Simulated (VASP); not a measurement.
A run of VASP 6.6.1 is set up as follows.

Contents of INCAR:

```
PREC = Accurate
ENCUT = 600
EDIFF = 1E-6
ISMEAR = 0
SIGMA = 0.1
LREAL = F
LASPH = T
NELM = 120
ALGO = Normal
ISIF = 2
LWAVE = F
LCHARG = T
GGA = PE
LELF = T
LVHAR = T
NBANDS = 16
GGA_COMPAT = F
```

The input KPOINTS:

```
regular mesh
0
Gamma
  6 6 6
```

File POSCAR:

```
HfC2
1.0
    3.2782124649      0.0000000000      0.0000000000
   -1.6391062325      2.8390152736      0.0000000000
    0.0000000000      0.0000000000      3.1790710676
Hf C
1 2
Direct
    0.0000000000      0.0000000000      0.0000000000
    0.3333333333      0.6666666667      0.5000000000
    0.6666666667      0.3333333333      0.5000000000
```

Potentials or basis: VASP PAW PBE potentials, release 64 (Hf_pv, C).

Run with:

```bash
$ cat potpaw_PBE.64/Hf_pv/POTCAR potpaw_PBE.64/C/POTCAR > POTCAR
$ mpirun -np 1 vasp_std > vasp.out
```

(1) What does it give for the band gap on the k mesh?

(2) Predict the pressure.

Answers

(1) zero (bands 9 and 10 overlap by 4.26 eV).

(2) -1.6 GPa.

Caveat: the k points lie up to 0.37 Å⁻¹ apart, too coarse for converged energies and pressures of a metal; spin-orbit coupling is left out, which moves the levels of the heavy elements.

Cost: the PBE single point behind this (3 atoms in its input) took 9.8 s (wall time) on one MPI rank of Intel Xeon 8481C. The host was shared with other jobs, which can slow a run.
